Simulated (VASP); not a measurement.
# Al16NO22 (a cell with a defect) in VASP: notebook

The runs below take Al16NO22 (a cell with a defect) through single point, with PBE+D3(BJ).

Program: VASP 6.6.1. These are calculated values, not measurements. Logs are shortened: lines on timing, memory, paths and dates and some standing lists are left out, and cuts for length are marked.

## Step 1: The cell of the first run

The cell holds a defect, 39 atoms: a = 7.064 Å, b = 7.064 Å, c = 7.064 Å, α = 85.72°, β = 85.72°, γ = 85.72°.

## Step 2: Single point, PBE+D3(BJ)

File INCAR:

```
PREC     = Accurate       # precision mode
ENCUT    = 520            # plane-wave cutoff, eV
EDIFF    = 1E-7           # SCF threshold, eV
ISMEAR   = 0              # smearing method
SIGMA    = 0.05           # smearing width, eV
LREAL    = Auto         
LASPH    = True           # aspherical terms in the spheres
NELM     = 80             # most SCF steps
ALGO     = Normal         # electronic algorithm
ISIF     = 2              # what is computed and relaxed
LWAVE    = False          # write WAVECAR
LCHARG   = False          # write CHGCAR
GGA      = PE             # functional
IVDW     = 12             # dispersion correction
NBANDS   = 118            # bands
NELECT   = 184.0
```

File KPOINTS:

```
regular mesh
0
Gamma
  2 2 2
```

File POSCAR:

```
Al16NO22
1.0
   -4.8050270000     -2.7741840000      4.3720840000
    4.8050270000     -2.7741840000      4.3720840000
    0.0000000000      5.5483680000      4.3720840000
Al O N
16 22 1
Direct
    0.1443305723      0.1477159851      0.1530029888
    0.3534488606      0.3476674155      0.3507935226
    0.6360835914      0.6334771544      0.6446337208
    0.8574507844      0.8623475310      0.8674662477
    0.6400346173      0.6451638289      0.1435712206
    0.8217169444      0.8635460538      0.3601375477
    0.1538952989      0.1515067587      0.6453084045
    0.3588001501      0.3404633124      0.8583795288
    0.6672154452      0.1393008257      0.6383674505
    0.8599149392      0.3539639841      0.8526657725
    0.1391261652      0.6445389340      0.1567230543
    0.3464301118      0.8535646191      0.3480043469
    0.1775571403      0.6334259626      0.6529780195
    0.3305491397      0.8486794228      0.8616212931
    0.6462390853      0.1553621350      0.1436066028
    0.8536105800      0.3566192000      0.3469207688
    0.4062035534      0.5943159199      0.7605189697
    0.4103167479      0.2439932288      0.5972490052
    0.5822881518      0.7377122524      0.3898137256
    0.7591299345      0.4077086001      0.5942033393
    0.2451030969      0.5946293327      0.4062539238
    0.5917673438      0.4039813022      0.2426962238
    0.9198380240      0.1087503860      0.7585382782
    0.0987266272      0.2504876891      0.4037588654
    0.2495383811      0.8954587891      0.6022343560
    0.7509231234      0.1153943324      0.3860434320
    0.0864635552      0.9018614707      0.2584703238
    0.8979919643      0.6050508424      0.2646501288
    0.9073646791      0.2566415926      0.0952922688
    0.0916197346      0.7442583150      0.8994609786
    0.2487978611      0.4029882537      0.0975693413
    0.7523828991      0.5895992144      0.9087735902
    0.1051567744      0.4058191849      0.7484188739
    0.4008410241      0.0957765573      0.2496670279
    0.3937436636      0.7514673559      0.0932443715
    0.6017561134      0.2377219467      0.8956180633
    0.7398799589      0.9064731955      0.0968940019
    0.2556700014      0.0934409442      0.9055129363
    0.7161275153      0.8685541301      0.6608223293
```

Potentials or basis: VASP PAW PBE potentials, release 64 (Al, O, N).

Launch:

```
cat potpaw_PBE.64/Al/POTCAR potpaw_PBE.64/O/POTCAR potpaw_PBE.64/N/POTCAR > POTCAR
mpirun -np 1 vasp_std > vasp.out
```

OUTCAR:

```text
PREC = Accurate
   ENCUT = 520
   EDIFF = 1E-7
   ISMEAR = 0
   LREAL = Auto
   LASPH = True
   NELM = 80
   ISIF = 2
   GGA = PE
   IVDW = 12
   NELECT = 184.0
 IVDW          = 12

 ion  position               nearest neighbor table
   1  0.144  0.148  0.153-  29 1.85  27 1.90  38 1.92  24 1.96  34 1.98  31 2.00   2 2.65  12 2.77
                            16 2.78   8 2.81  14 3.20  10 3.22   6 3.33
   2  0.353  0.348  0.351-  22 1.85  18 1.90  21 1.91  34 1.96  24 1.97  31 1.99   1 2.65   7 2.77
                            15 2.77  11 2.82  13 3.17   5 3.22   9 3.31
   3  0.636  0.633  0.645-  17 1.79  20 1.80  39 1.81  19 1.95  32 2.09   6 2.80  10 2.83   4 2.94
                            14 2.95   8 3.18  16 3.21  13 3.24  12 3.27
   4  0.857  0.862  0.867-  37 1.80  30 1.82  39 1.83  23 1.92  32 2.11   9 2.78   5 2.82   3 2.94
                            13 3.05  15 3.17  11 3.19   7 3.27  14 3.33
   5  0.640  0.645  0.144-  22 1.84  32 1.84  35 1.89  19 1.91  37 2.02  28 2.06   6 2.70  16 2.81
                            12 2.82   4 2.82   2 3.22  10 3.25  14 3.25
   6  0.822  0.864  0.360-  26 1.83  19 1.96  27 1.98  37 1.98  28 2.02  39 2.20   5 2.70  15 2.75
                             3 2.80   9 2.96  11 2.97   1 3.33
   7  0.154  0.152  0.645-  23 1.82  24 1.85  25 1.92  18 1.97  33 1.99  38 2.03   8 2.66   2 2.77
                            14 2.80  10 2.81  12 3.24   4 3.27  16 3.29
   8  0.359  0.340  0.858-  36 1.84  31 1.88  17 1.92  38 1.94  18 2.01  33 2.01   7 2.66  13 2.73
                             1 2.81   9 2.92  15 3.12   3 3.18  11 3.34
   9  0.667  0.139  0.638-  26 1.85  39 1.91  18 1.94  36 2.00  23 2.02  20 2.04  10 2.72   4 2.78
                            16 2.78   8 2.92   6 2.96   2 3.31
  10  0.860  0.354  0.853-  32 1.84  29 1.84  33 1.88  23 1.91  20 2.01  36 2.05   9 2.72  15 2.81
                             7 2.81   3 2.83   1 3.22   5 3.25  13 3.27
  11  0.139  0.645  0.157-  28 1.85  31 1.88  30 1.94  21 1.96  27 2.00  35 2.01  12 2.66  14 2.77
                             2 2.82   6 2.97  16 3.13   4 3.19   8 3.34
[... 31 lines left out ...]
  38  0.256  0.093  0.906-  14 1.81   1 1.92   8 1.94   7 2.03
  39  0.716  0.869  0.661-   3 1.81   4 1.83   9 1.91   6 2.20

  LATTYP: Found a trigonal (rhomboedric) cell.
 ALAT       =     7.0639582365
 COS(alpha) =     0.0746084541

  Lattice vectors:

 A1 = (  -4.8050270000,  -2.7741840000,   4.3720840000)
 A2 = (   4.8050270000,  -2.7741840000,   4.3720840000)
 A3 = (   0.0000000000,   5.5483680000,   4.3720840000)

Analysis of symmetry for initial positions (statically):
=====================================================================
 Subroutine PRICEL returns:
 Original cell was already a primitive cell.

 Routine SETGRP: Setting up the symmetry group for a
 trigonal (rhombohedral) supercell.

 Subroutine GETGRP returns: Found  1 space group operations
 (whereof  1 operations were pure point group operations)
 out of a pool of 12 trial point group operations.

The static configuration has the point symmetry C_1 .

Analysis of symmetry for dynamics (positions and initial velocities):
=====================================================================
 Subroutine PRICEL returns:
 Original cell was already a primitive cell.

 Routine SETGRP: Setting up the symmetry group for a
 trigonal (rhombohedral) supercell.

 Subroutine GETGRP returns: Found  1 space group operations
 (whereof  1 operations were pure point group operations)
 out of a pool of 12 trial point group operations.

The dynamic configuration has the point symmetry C_1 .

 Subroutine INISYM returns: Found  1 space group operations
 (whereof  1 operations are pure point group operations),
 and found     1 'primitive' translations

----------------------------------------------------------------------------------------

                                     Primitive cell

  volume of cell :     349.6800

  direct lattice vectors                    reciprocal lattice vectors
    -4.805027000 -2.774184000  4.372084000    -0.104057688 -0.060077726  0.076241292
     4.805027000 -2.774184000  4.372084000     0.104057688 -0.060077726  0.076241292
     0.000000000  5.548368000  4.372084000     0.000000000  0.120155452  0.076241292

  length of vectors
     7.063957803  7.063957803  7.063958236     0.142302741  0.142302741  0.142302731

  position of ions in fractional coordinates (direct lattice)
     0.144330572  0.147715985  0.153002989
     0.353448861  0.347667415  0.350793523
     0.636083591  0.633477154  0.644633721
     0.857450784  0.862347531  0.867466248
     0.640034617  0.645163829  0.143571221
     0.821716944  0.863546054  0.360137548
[... 31 lines left out ...]
     0.255670001  0.093440944  0.905512936
     0.716127515  0.868554130  0.660822329

  ion indices of the primitive-cell ions
   primitive index   ion index
                 1           1
                 2           2
[... 52 lines left out ...]
 SYSTEM =  unknown system
   PREC   = accura    normal or accurate (medium, high low for compatibility)
   ISTART =      0    job   : 0-new  1-cont  2-samecut
   ICHARG =      2    charge: 1-file 2-atom 10-const
   ISPIN  =      1    spin polarized calculation?
   LNONCOLLINEAR =      F non collinear calculations
   LSORBIT =      F    spin-orbit coupling
   LASPH  =      T    aspherical Exc in radial PAW
   ENCUT  =  520.0 eV  38.22 Ry    6.18 a.u.  13.13 13.13 13.13*2*pi/ulx,y,z
   NELM   =     80;   NELMIN=  2; NELMDL= -5     # of ELM steps
   EDIFF  = 0.1E-06   stopping-criterion for ELM
   LREAL  =      T    real-space projection
   EDIFFG = 0.1E-05   stopping-criterion for IOM
   NSW    =      0    number of steps for IOM
   IBRION =     -1    ionic relax: 0-MD 1-quasi-New 2-CG
   NFREE  =      0    steps in history (QN), initial steepest desc. (CG)
   ISIF   =      2    stress and relaxation
   ISYM   =      2    0-nonsym 1-usesym 2-fastsym
   POTIM  = 0.5000    time-step for ionic-motion
   TEBEG  =    0.0;   TEEND  =   0.0 temperature during run
   PSTRESS=    0.0 pullay stress
   NELECT =     184.0000    total number of electrons
   NUPDOWN=      -1.0000    fix difference up-down
   EMIN   =  10.00;   EMAX   =-10.00  energy-range for DOS
   EFERMI =   0.00;   METHOD = LEGACY
   ISMEAR =     0;   SIGMA  =   0.05  broadening in eV -4-tet -1-fermi 0-gaus
   EFERMI_NEDOS =   21; number of points for ismear=-14 and -15
   IALGO  =     38    algorithm
   IMIX   =      4    mixing-type and parameters
     AMIX     =   0.40;   BMIX     =  1.00
     AMIX_MAG =   1.60;   BMIX_MAG =  1.00
  volume/ion in A,a.u.               =       8.97        60.51
  Fermi-wavevector in a.u.,A,eV,Ry     =   1.321672  2.497599 23.766901  1.746818
  Thomas-Fermi vector in A             =   2.451409
   LORBIT       =      0    0 simple, 1 ext, 2 COOP (PROOUT), +10 PAW based schemes
   GGA     = PE    functional components
   LHFCALC =     F    Hartree Fock is set to
   AEXX    =    0.0000 exact exchange contribution
   IVDW    =    12    specifies the selected vdW correction
   LEPSILON=     F    determine dielectric tensor
   LRPA    =     F    only Hartree local field effects (RPA)
 non-spin polarized calculation
 Gauss-broadening in eV      SIGMA  =   0.05
  energy-cutoff  :      520.00
  volume of cell :      349.68
 maximum number of plane-waves:      9428
 NGX is ok and might be reduce to    54

 number of electron     184.0000006 magnetization

 Free energy of the ion-electron system (eV)
  ---------------------------------------------------
  ext. energy  EPLUGINS =         0.00000000
  ---------------------------------------------------
  free energy    TOTEN  =      -295.09892222 eV

  energy without entropy =     -295.09892222  energy(sigma->0) =     -295.09892222

 E-fermi :   7.0718     XC(G=0): -11.3747

 val. band max:        6.7940600317   @ k =   0.5000   0.5000   0.5000
 cond. band min:       9.7053607074   @ k =   0.0000   0.0000   0.0000
 fundamental gap:      2.9113006757
 Fermi energy:         7.0717552924

 k-point     1 :       0.0000    0.0000    0.0000
  band No.  band energies     occupation
      1     -13.3677      2.00000
      2     -12.5649      2.00000
      3     -12.2354      2.00000
      4     -12.0385      2.00000
      5     -11.8967      2.00000
      6     -11.6694      2.00000
[... 845 lines left out ...]
    103      15.0474      0.00000
    104      15.2311      0.00000
 [bands above 104 left out]

------------------------ aborting loop because EDIFF is reached ----------------------------------------

 Edisp (eV)   -9.00083

 E8    (eV) :    -3.4142

  FORCE on cell =-STRESS in cart. coord.  units (eV):
  Direction    XX          YY          ZZ          XY          YZ          ZX
  --------------------------------------------------------------------------------------
  -------------------------------------------------------------------------------------
  Total     -16.45911   -10.42857    -8.26222    -6.86067    -4.03120    -5.81719
  in kB     -75.41299   -47.78204   -37.85617   -31.43449   -18.47031   -26.65340
  external pressure =      -53.68 kB  Pullay stress =        0.00 kB

 VOLUME and BASIS-vectors are now :
 -----------------------------------------------------------------------------
  energy-cutoff  :      520.00
  volume of cell :      349.68
      direct lattice vectors                 reciprocal lattice vectors
    -4.805027000 -2.774184000  4.372084000    -0.104057688 -0.060077726  0.076241292
     4.805027000 -2.774184000  4.372084000     0.104057688 -0.060077726  0.076241292
     0.000000000  5.548368000  4.372084000     0.000000000  0.120155452  0.076241292

 POSITION                                       TOTAL-FORCE (eV/Angst)
 -----------------------------------------------------------------------------------
      0.01627      0.03873      1.94579         0.001926     -0.001947     -0.010061
     -0.02778      0.00131      4.59904         0.004828     -0.002208      0.010171
     -0.01252      0.05467      8.36902         0.003064      0.006502      0.007238
      0.02353      0.04199     11.31174         0.001002     -0.005162      0.010520
      0.02465     -2.76879      6.24670         0.003262     -0.002856     -0.001935
      0.20099     -2.67705      8.94266         0.002847      0.005145      0.007250
[... 31 lines left out ...]
     -0.77952      4.05562      5.48532        -0.000504      0.001508      0.006428
      0.73241     -0.72971      9.81753         0.026710      0.019049     -0.006399
 -----------------------------------------------------------------------------------
    total drift:                               -0.002355     -0.017594     -0.013576

  FREE ENERGIE OF THE ION-ELECTRON SYSTEM (eV)
  ---------------------------------------------------
  free  energy   TOTEN  =      -304.0997566908 eV

  energy  without entropy=     -304.0997566908  energy(sigma->0) =     -304.09975669
```

Wall time 14 min (1 thread of Oxide Virtual Turin-like, shared host); peak memory 0.46 GiB.

Results:

- Free energy: -304.0998 eV
- Largest force: 0.033 eV/Å
- Dispersion energy per atom: -0.231 eV

Forces in eV/Å, atoms in the order of the input:
```
Al   0.002 -0.002 -0.010
Al   0.005 -0.002  0.010
Al   0.003  0.007  0.007
Al   0.001 -0.005  0.011
Al   0.003 -0.003 -0.002
Al   0.003  0.005  0.007
Al  -0.006  0.000 -0.007
Al   0.009  0.003  0.006
Al   0.003  0.004 -0.004
Al  -0.006 -0.007  0.011
Al   0.002 -0.011 -0.010
Al  -0.004  0.001  0.005
Al   0.002  0.006 -0.007
Al  -0.017 -0.010  0.015
Al  -0.003  0.006 -0.001
Al  -0.001  0.008  0.007
O   -0.015 -0.005 -0.008
O   -0.004 -0.001 -0.002
O   -0.003  0.011  0.004
O    0.002 -0.003 -0.004
O   -0.001  0.002 -0.010
O    0.002 -0.007  0.003
O   -0.012  0.002  0.000
O    0.005  0.000 -0.002
O    0.007 -0.011  0.000
O   -0.004  0.000  0.002
O    0.002  0.003  0.000
O    0.002  0.001  0.001
O    0.002 -0.008 -0.001
O    0.013  0.005 -0.006
O    0.001 -0.002 -0.003
O   -0.003 -0.005 -0.003
O   -0.003  0.007 -0.010
O   -0.002 -0.004  0.001
O   -0.002  0.005  0.003
O   -0.003 -0.005 -0.004
O   -0.004 -0.006 -0.002
O   -0.001  0.002  0.006
N    0.027  0.019 -0.006
```

Levels at points of the mesh, in eV from the Fermi level:
| k point | band 90 | band 91 | band 92 | band 93 | band 94 | band 95 |
| --- | --- | --- | --- | --- | --- | --- |
| (0.00, 0.00, 0.00) | -1.31 | -0.57 | -0.32 | 2.63 | 5.02 | 5.68 |
| (0.50, 0.00, 0.00) | -1.47 | -0.69 | -0.32 | 3.49 | 4.46 | 6.20 |
| (0.00, 0.50, 0.00) | -1.42 | -0.66 | -0.39 | 3.11 | 4.92 | 5.95 |
| (0.00, 0.00, 0.50) | -1.40 | -0.59 | -0.45 | 3.17 | 4.96 | 5.67 |
| (0.50, 0.50, 0.00) | -1.45 | -0.65 | -0.39 | 3.50 | 4.75 | 6.26 |
| (0.50, 0.00, 0.50) | -1.40 | -0.66 | -0.42 | 3.56 | 4.73 | 6.15 |
| (0.00, 0.50, 0.50) | -1.39 | -0.65 | -0.30 | 3.31 | 4.92 | 5.99 |
| (0.50, 0.50, 0.50) | -1.39 | -0.61 | -0.28 | 3.51 | 4.91 | 6.20 |

Caveat: the k points lie up to 0.45 Å⁻¹ apart; the cell carries a net charge on a neutralising background, which shifts energy and pressure; the cell is charged against a uniform background, so pressure and absolute levels hang on convention.

## Step 3: Single point, PBE+D3(BJ)

File INCAR:

```
SYSTEM = Al16NO22
ALGO = Normal
EDIFF = 1E-6
ENCUT = 520
GGA = PE
ISIF = 2
ISMEAR = 0
IVDW = 12
LASPH = .TRUE.
LCHARG = .FALSE.
LREAL = Auto
LWAVE = .FALSE.
NBANDS = 118
NELECT = 184.0
NELM = 60
PREC = Accurate
SIGMA = 0.05
```

File KPOINTS:

```
k-points
0
G
  2 2 2
  0 0 0
```

File POSCAR:

```
Al16NO22
1.0
   -4.8050270000     -2.7741840000      4.3720840000
    4.8050270000     -2.7741840000      4.3720840000
    0.0000000000      5.5483680000      4.3720840000
Al O N
16 22 1
Direct
    0.1447702844      0.1480295793      0.1519576021
    0.3507246469      0.3492474440      0.3524116236
    0.6337725173      0.6363708377      0.6470842188
    0.8521617844      0.8639769106      0.8679145849
    0.6388617274      0.6433630549      0.1430682816
    0.8266699865      0.8637315889      0.3417947411
    0.1528765376      0.1501516830      0.6464526219
    0.3570707451      0.3406369145      0.8586862706
    0.6596910867      0.1417121034      0.6414012025
    0.8585787223      0.3529580463      0.8526184490
    0.1414889592      0.6467706152      0.1513870564
    0.3472740155      0.8533962495      0.3494806470
    0.1781572228      0.6345409226      0.6567910044
    0.3532007825      0.8530023445      0.8531058891
    0.6440272715      0.1571369793      0.1449509199
    0.8539298032      0.3559257337      0.3490916379
    0.4051657845      0.5903141718      0.7613472227
    0.4075832722      0.2466928131      0.5972190827
    0.5882521415      0.7403197574      0.3925853341
    0.7579746548      0.4100080356      0.5945820270
    0.2454815831      0.5963528686      0.4072227485
    0.5920715736      0.4032597313      0.2458447567
    0.9169209011      0.1050080856      0.7548852282
    0.0978689375      0.2506784847      0.4041313918
    0.2477137560      0.8957821227      0.5999155014
    0.7518280328      0.1091604682      0.3918947921
    0.0862210582      0.9024012795      0.2568896424
    0.8994672900      0.6054035938      0.2632966537
    0.9056956906      0.2552423216      0.0966851259
    0.0911558474      0.7476164666      0.8964576130
    0.2481359395      0.4033438082      0.0982839805
    0.7548891422      0.5893614563      0.9085238222
    0.1026148222      0.4052412174      0.7490413576
    0.4002402885      0.0961683238      0.2503034820
    0.3944908003      0.7513691279      0.0942477642
    0.6010167917      0.2424161012      0.8979901904
    0.7392279461      0.9080983811      0.0985003770
    0.2554568227      0.0938983132      0.9052001288
    0.6647521532      0.8806271108      0.6982347653
```

Potentials or basis: VASP PAW PBE potentials, release 64 (Al, O, N).

Launch:

```
cat potpaw_PBE.64/Al/POTCAR potpaw_PBE.64/O/POTCAR potpaw_PBE.64/N/POTCAR > POTCAR
mpirun -np 1 vasp_std > vasp.out
```

Run time: 12 min. Hardware: 1 thread of Oxide Virtual Turin-like, shared host; peak memory 0.47 GiB.

The run converged. Its results:

```yaml
Free_energy: -304.4379 eV
Largest_force: 1.155 eV/Å
Dispersion_energy_per_atom: -0.231 eV
```

Forces on the atoms (eV/Å):
```
Al  -0.028 -0.035 -0.015
Al   0.030  0.011  0.010
Al   0.052  0.024  0.042
Al   0.068  0.021 -0.036
Al  -0.029 -0.003 -0.043
Al  -0.086 -0.321 -0.151
Al  -0.035  0.019 -0.026
Al   0.011  0.002 -0.008
Al   0.103  0.071 -0.023
Al  -0.030 -0.002 -0.025
Al  -0.031 -0.131 -0.018
Al  -0.042  0.001  0.026
Al  -0.023  0.034  0.057
Al  -0.279 -0.350  0.224
Al   0.020  0.011  0.000
Al  -0.039  0.025  0.027
O   -0.075  0.026 -0.057
O    0.034 -0.019 -0.003
O   -0.076 -0.033  0.131
O    0.010 -0.018  0.007
O   -0.009 -0.017  0.022
O   -0.035  0.028  0.031
O   -0.038 -0.018 -0.127
O   -0.006 -0.001 -0.009
O    0.011 -0.044 -0.055
O   -0.118  0.112  0.012
O   -0.017 -0.042 -0.017
O   -0.043 -0.050  0.000
O   -0.024  0.020 -0.025
O    0.032 -0.078 -0.011
O   -0.013 -0.008 -0.002
O   -0.065 -0.043  0.021
O    0.000  0.027 -0.042
O   -0.016 -0.008  0.004
O   -0.036  0.000  0.018
O    0.043 -0.017  0.070
O   -0.002 -0.009  0.021
O   -0.019 -0.019  0.001
N    0.799  0.833 -0.029
```

Levels at points of the mesh, in eV from the Fermi level:
| k point | band 90 | band 91 | band 92 | band 93 | band 94 | band 95 |
| --- | --- | --- | --- | --- | --- | --- |
| (0.00, 0.00, 0.00) | -1.33 | -0.96 | -0.31 | 2.13 | 5.19 | 5.65 |
| (0.50, 0.00, 0.00) | -1.36 | -1.13 | -0.31 | 2.73 | 5.01 | 5.95 |
| (0.00, 0.50, 0.00) | -1.44 | -1.06 | -0.37 | 2.48 | 5.36 | 5.87 |
| (0.00, 0.00, 0.50) | -1.33 | -0.99 | -0.41 | 2.58 | 5.20 | 5.86 |
| (0.50, 0.50, 0.00) | -1.37 | -1.03 | -0.35 | 2.74 | 5.35 | 6.06 |
| (0.50, 0.00, 0.50) | -1.32 | -1.11 | -0.38 | 2.81 | 5.29 | 6.13 |
| (0.00, 0.50, 0.50) | -1.35 | -1.05 | -0.30 | 2.66 | 5.41 | 5.90 |
| (0.50, 0.50, 0.50) | -1.37 | -1.01 | -0.28 | 2.77 | 5.44 | 6.28 |

Caveat: the k points lie up to 0.45 Å⁻¹ apart; the cell carries a net charge on a neutralising background, which shifts energy and pressure; the cell is charged against a uniform background, so pressure and absolute levels hang on convention.
